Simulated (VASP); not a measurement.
# Mg2Ge (Fm-3m) in VASP: elastic constants with LDA

Aim: the elastic constants of Mg2Ge with LDA.

Program: VASP 6.6.1. These are calculated values, not measurements. Logs are shortened: lines on timing, memory, paths and dates and some standing lists are left out, and cuts for length are marked.

## Step 1: The cell of the first run

The structure is cubic, space group Fm-3m (No. 225). The conventional cell has a = 6.251 Å, b = 6.251 Å, c = 6.251 Å, α = 90.00°, β = 90.00°, γ = 90.00°. Mg (site symmetry -43m) has 4 Ge at 2.71 Å and 6 Mg at 3.13 Å within 3.6 Å. Ge (site symmetry m-3m) has 8 Mg at 2.71 Å within 3.6 Å.

## Step 2: Elastic constants, LDA

Contents of INCAR:

```
SYSTEM = Mg2Ge
PREC = Accurate ; ENCUT = 600
EDIFF = 1E-8 ; ISMEAR = -1
SIGMA = 0.1 ; LREAL = .FALSE.
LASPH = .TRUE. ; NELM = 120
ALGO = Normal ; ISIF = 3
LWAVE = .FALSE. ; LCHARG = .FALSE.
GGA = CA ; NBANDS = 16
IBRION = 6 ; NFREE = 2
POTIM = 0.015 ; NSW = 1
GGA_COMPAT = .FALSE.
```

Contents of KPOINTS:

```
regular mesh
0
G
  12 12 12
  0 0 0
```

Contents of POSCAR:

```
Mg2Ge
1.0
    0.0000000000      3.1252648972      3.1252648972
    3.1252648972      0.0000000000      3.1252648972
    3.1252648972      3.1252648972      0.0000000000
Mg Ge
2 1
Direct
    0.2500000000      0.2500000000      0.2500000000
    0.7500000000      0.7500000000      0.7500000000
    0.0000000000      0.0000000000      0.0000000000
```

Potentials or basis: VASP PAW LDA potentials, release 64 (Mg, Ge_d).

Launch:

```console
$ cat potpaw_LDA.64/Mg/POTCAR potpaw_LDA.64/Ge_d/POTCAR > POTCAR
$ mpirun -np 1 vasp_std > vasp.out
```

OUTCAR:

```text
SYSTEM = Mg2Ge
   PREC = Accurate
   ENCUT = 600
   EDIFF = 1E-8
   ISMEAR = -1
   LREAL = .FALSE.
   LASPH = .TRUE.
   NELM = 120
   ISIF = 3
   GGA = CA
   IBRION = 6
   NFREE = 2
   POTIM = 0.015
   NSW = 1

 ion  position               nearest neighbor table
   1  0.250  0.250  0.250-   3 2.71   3 2.71   3 2.71   3 2.71   2 3.13   2 3.13   2 3.13   2 3.13
                             2 3.13   2 3.13
   2  0.750  0.750  0.750-   3 2.71   3 2.71   3 2.71   3 2.71   1 3.13   1 3.13   1 3.13   1 3.13
                             1 3.13   1 3.13
   3  0.000  0.000  0.000-   2 2.71   2 2.71   2 2.71   1 2.71   1 2.71   1 2.71   2 2.71   1 2.71

  LATTYP: Found a face centered cubic cell.
 ALAT       =     6.2505297944

  Lattice vectors:

 A1 = (   0.0000000000,   3.1252648972,   3.1252648972)
 A2 = (   3.1252648972,   0.0000000000,   3.1252648972)
 A3 = (   3.1252648972,   3.1252648972,   0.0000000000)

Analysis of symmetry for initial positions (statically):
=====================================================================
 Subroutine PRICEL returns:
 Original cell was already a primitive cell.

 Routine SETGRP: Setting up the symmetry group for a
 face centered cubic supercell.

 Subroutine GETGRP returns: Found 48 space group operations
 (whereof 48 operations were pure point group operations)
 out of a pool of 48 trial point group operations.

The static configuration has the point symmetry O_h .

Analysis of symmetry for dynamics (positions and initial velocities):
=====================================================================
 Subroutine PRICEL returns:
 Original cell was already a primitive cell.

 Routine SETGRP: Setting up the symmetry group for a
 face centered cubic supercell.

 Subroutine GETGRP returns: Found 48 space group operations
 (whereof 48 operations were pure point group operations)
 out of a pool of 48 trial point group operations.

The dynamic configuration has the point symmetry O_h .

 Subroutine INISYM returns: Found 48 space group operations
 (whereof 48 operations are pure point group operations),
 and found     1 'primitive' translations

----------------------------------------------------------------------------------------

                                     Primitive cell

  volume of cell :      61.0507

  direct lattice vectors                    reciprocal lattice vectors
     0.000000000  3.125264897  3.125264897    -0.159986438  0.159986438  0.159986438
     3.125264897  0.000000000  3.125264897     0.159986438 -0.159986438  0.159986438
     3.125264897  3.125264897  0.000000000     0.159986438  0.159986438 -0.159986438

  length of vectors
     4.419792004  4.419792004  4.419792004     0.277104640  0.277104640  0.277104640

  position of ions in fractional coordinates (direct lattice)
     0.250000000  0.250000000  0.250000000
     0.750000000  0.750000000  0.750000000
     0.000000000  0.000000000  0.000000000

  ion indices of the primitive-cell ions
   primitive index   ion index
                 1           1
                 2           2
                 3           3

----------------------------------------------------------------------------------------

 KPOINTS: regular mesh

Automatic generation of k-mesh.
 Grid dimensions read from file:
 generate k-points for:   12   12   12

 Generating k-lattice:

  Cartesian coordinates                     Fractional coordinates (reciprocal lattice)
    -0.013332203  0.013332203  0.013332203     0.083333333  0.000000000  0.000000000
     0.013332203 -0.013332203  0.013332203     0.000000000  0.083333333  0.000000000
     0.013332203  0.013332203 -0.013332203     0.000000000  0.000000000  0.083333333

  Length of vectors
     0.023092053  0.023092053  0.023092053

  Shift w.r.t. Gamma in fractional coordinates (k-lattice)
     0.000000000  0.000000000  0.000000000

 Subroutine IBZKPT returns following result:
[... 62 lines left out ...]
   EMIN   =  10.00;   EMAX   =-10.00  energy-range for DOS
   EFERMI =   0.00;   METHOD = LEGACY
   ISMEAR =    -1;   SIGMA  =   0.10  broadening in eV -4-tet -1-fermi 0-gaus
   EFERMI_NEDOS =   21; number of points for ismear=-14 and -15
   IALGO  =     38    algorithm
   IMIX   =      4    mixing-type and parameters
     AMIX     =   0.40;   BMIX     =  1.00
     AMIX_MAG =   1.60;   BMIX_MAG =  1.00
  volume/ion in A,a.u.               =      20.35       137.33
  Fermi-wavevector in a.u.,A,eV,Ry     =   1.089604  2.059054 16.153349  1.187238
  Thomas-Fermi vector in A             =   2.225811
   LORBIT       =      0    0 simple, 1 ext, 2 COOP (PROOUT), +10 PAW based schemes
   GGA     = CA    functional components
   LHFCALC =     F    Hartree Fock is set to
   AEXX    =    0.0000 exact exchange contribution
   IVDW    =     0    specifies the selected vdW correction
   LEPSILON=     F    determine dielectric tensor
   LRPA    =     F    only Hartree local field effects (RPA)
 finite differences with symmetry
 non-spin polarized calculation
  energy-cutoff  :      600.00
  volume of cell :       61.05
 maximum number of plane-waves:      2085
   NGX = 17   NGY = 17   NGZ = 17

--------------------------------------- Ionic step        1  -------------------------------------------

 number of electron      17.9999989 magnetization

 Free energy of the ion-electron system (eV)
  ---------------------------------------------------
  ext. energy  EPLUGINS =         0.00000000
  ---------------------------------------------------
  free energy    TOTEN  =        -9.89544791 eV

  energy without entropy =       -9.89032694  energy(sigma->0) =       -9.89288742

------------------------ aborting loop because EDIFF is reached ----------------------------------------

  FORCE on cell =-STRESS in cart. coord.  units (eV):
  Direction    XX          YY          ZZ          XY          YZ          ZX
  --------------------------------------------------------------------------------------
  -------------------------------------------------------------------------------------
  Total        0.2345114      0.2345114      0.2345114     -0.0000000      0.0000000     -0.0000000
  in kB        6.1543754      6.1543754      6.1543754     -0.0000000      0.0000000     -0.0000000
  external PRESSURE =       6.1543754 kB  Pullay stress =       0.0000000 kB
[... 92 lines left out ...]
  FREE ENERGIE OF THE ION-ELECTRON SYSTEM (eV)
  ---------------------------------------------------
  free  energy   TOTEN  =        -9.8865003614 eV

  energy  without entropy=       -9.8812482598  energy(sigma->0) =       -9.88387431

[... ionic steps 4 to 14 ...]

--------------------------------------- Ionic step       15  -------------------------------------------

 number of electron      17.9999989 magnetization

------------------------ aborting loop because EDIFF is reached ----------------------------------------
[... 69 lines left out ...]
--------------------------------------- Ionic step       17  -------------------------------------------

 number of electron      17.9999995 magnetization

 Free energy of the ion-electron system (eV)
  ---------------------------------------------------
  ext. energy  EPLUGINS =         0.00000000
  ---------------------------------------------------
  free energy    TOTEN  =        -9.89482677 eV

  energy without entropy =       -9.88970596  energy(sigma->0) =       -9.89226636

 E-fermi :   3.8396     XC(G=0):  -9.5647

 val. band max:        3.8016713332   @ k =   0.0000   0.5000   0.5000
 cond. band min:       3.9953003857   @ k =   0.4167   0.4167   0.0000
 fundamental gap:      0.1936290525
 Fermi energy:         3.8395613810

 k-point     1 :       0.0000    0.0000    0.0000
  band No.  band energies     occupation
      1     -20.0825      2.00000
      2     -20.0825      2.00000
      3     -20.0825      2.00000
      4     -20.0608      2.00000
      5     -20.0608      2.00000
      6      -6.3341      2.00000
[... 433 lines left out ...]
      3     -20.0808      2.00000
      4     -20.0607      2.00000
      5     -20.0604      2.00000
      6      -4.8742      2.00000
[... 8 lines left out ...]
     15      10.6765      0.00000
     16      11.5867      0.00000

 [... further k-points ...]

------------------------ aborting loop because EDIFF is reached ----------------------------------------

  FORCE on cell =-STRESS in cart. coord.  units (eV):
  Direction    XX          YY          ZZ          XY          YZ          ZX
  --------------------------------------------------------------------------------------
  -------------------------------------------------------------------------------------
  Total        0.2367955      0.2381605      0.2381605      0.0000000     -0.0000000      0.0000000
  in kB        6.2143200      6.2501412      6.2501412      0.0000000     -0.0000000      0.0000000
  external PRESSURE =       6.2382008 kB  Pullay stress =       0.0000000 kB
[... 18 lines left out ...]
  FREE ENERGIE OF THE ION-ELECTRON SYSTEM (eV)
  ---------------------------------------------------
  free  energy   TOTEN  =        -9.8948267665 eV

  energy  without entropy=       -9.8897059605  energy(sigma->0) =       -9.89226636

 INTERNAL STRAIN TENSORS FROM STRAINED CELLS
 ============================================

 INTERNAL STRAIN TENSOR FOR ION    1 for displacements in x,y,z  (eV/Angst):
          X           Y           Z          XY          YZ          ZX
  --------------------------------------------------------------------------------
  x     0.00000    -0.00000     0.00000     0.00000    -2.12151     0.00000
  y     0.00000    -0.00000     0.00000    -0.00000     0.00000    -2.12181
  z     0.00000    -0.00000    -0.00000    -2.12165    -0.00000    -0.00000

 INTERNAL STRAIN TENSORS FROM DISPLACED ATOMS
 ============================================

 INTERNAL STRAIN TENSOR FOR ION    1 for displacements in x,y,z  (eV/Angst):
          X           Y           Z          XY          YZ          ZX
  --------------------------------------------------------------------------------
  x     0.00000    -0.00000    -0.00000     0.00000    -2.12189     0.00000
  y     0.00000     0.00000     0.00000     0.00000     0.00000    -2.12189
  z     0.00000     0.00000     0.00000    -2.12189     0.00000     0.00000

 INTERNAL STRAIN TENSOR FOR ION    3 for displacements in x,y,z  (eV/Angst):
          X           Y           Z          XY          YZ          ZX
  --------------------------------------------------------------------------------
  x     0.00000     0.00000     0.00000     0.00000     0.00000     0.00000
  y     0.00000     0.00000     0.00000     0.00000     0.00000     0.00000
  z     0.00000     0.00000     0.00000     0.00000     0.00000     0.00000

 Eigenvectors and eigenvalues of the dynamical matrix
 ----------------------------------------------------

   1 f  =    7.942651 THz    49.905146 2PiTHz  264.938306 cm-1    32.848149 meV
             X         Y         Z           dx          dy          dz
      1.562632  1.562632  1.562632     0.458988   -0.537894   -0.000000
      4.687897  4.687897  4.687897    -0.458988    0.537894    0.000000
      0.000000  0.000000  0.000000     0.000000   -0.000000    0.000000
[... 43 lines left out ...]
   9 f/i=    0.013262 THz     0.083326 2PiTHz    0.442367 cm-1     0.054846 meV
             X         Y         Z           dx          dy          dz
      1.562632  1.562632  1.562632    -0.142336    0.320085   -0.277203
      4.687897  4.687897  4.687897    -0.142336    0.320085   -0.277203
      0.000000  0.000000  0.000000    -0.246990    0.555432   -0.481020

--------------------------------------------------------------------------------------------------------

 ELASTIC MODULI CONTR FROM IONIC RELAXATION (kBar)
 Direction    XX          YY          ZZ          XY          YZ          ZX
 --------------------------------------------------------------------------------
 XX          -0.0000     -0.0000     -0.0000      0.0000     -0.0000      0.0000
 YY          -0.0000     -0.0000     -0.0000      0.0000     -0.0000      0.0000
 ZZ          -0.0000     -0.0000     -0.0000      0.0000     -0.0000      0.0000
 XY           0.0000      0.0000      0.0000    -37.6679      0.0000     -0.0000
 YZ          -0.0000     -0.0000     -0.0000      0.0000    -37.6679      0.0000
 ZX           0.0000      0.0000      0.0000     -0.0000      0.0000    -37.6679
 --------------------------------------------------------------------------------

 TOTAL ELASTIC MODULI (kBar)
 Direction    XX          YY          ZZ          XY          YZ          ZX
 --------------------------------------------------------------------------------
 XX        1227.8190    271.1161    271.1161     -0.0000      0.0000      0.0000
 YY         271.1161   1227.8190    271.1161      0.0000      0.0000     -0.0000
 ZZ         271.1161    271.1161   1227.8190      0.0000      0.0000     -0.0000
 XY          -0.0000      0.0000      0.0000    471.4368      0.0000     -0.0000
 YZ           0.0000      0.0000      0.0000      0.0000    471.4368      0.0000
 ZX           0.0000     -0.0000     -0.0000     -0.0000      0.0000    471.4368
 --------------------------------------------------------------------------------
```

It took 26 min on 1 thread of Intel Xeon 6975P-C (Granite Rapids), shared host; peak memory 0.95 GiB.

What came out:

| Property | Result |
| --- | --- |
| Elastic constants C11, C12, C44 | 123, 28, 47 GPa |
| Voigt bulk modulus | 60 GPa |
| Highest phonon frequency at Γ | 265 cm⁻¹ |

Phonon frequencies in cm⁻¹ (negative: imaginary):
| q point | frequencies |
| --- | --- |
| (0.000, 0.000, 0.000) | 0 0 0 229 229 229 265 265 265 |

Elastic tensor in Voigt notation (GPa, in the Cartesian axes of the cell as first typed):
```
123  28  28   0   0   0
 28 123  28   0   0   0
 28  28 123   0   0   0
  0   0   0  47   0   0
  0   0   0   0  47   0
  0   0   0   0   0  47
```

Clamped-ion elastic tensor (GPa):
```
123  28  28   0   0   0
 28 123  28   0   0   0
 28  28 123   0   0   0
  0   0   0  51   0   0
  0   0   0   0  51   0
  0   0   0   0   0  51
```

On the elastic constants: the cell is under a pressure of 0.62 GPa, the mean of the first three numbers on OUTCAR's first "in kB" line. With IBRION = 6, VASP's tables follow a convention in which the nine constants of the upper-left block (C11, C12, …, C33) lack the cell's pressure, while stability, moduli and sound speeds follow from the slopes of stress against strain, which include it. So 0.62 GPa was added to those nine, and the others, such as C44, are unchanged. The table in the OUTCAR excerpt is as VASP printed it.
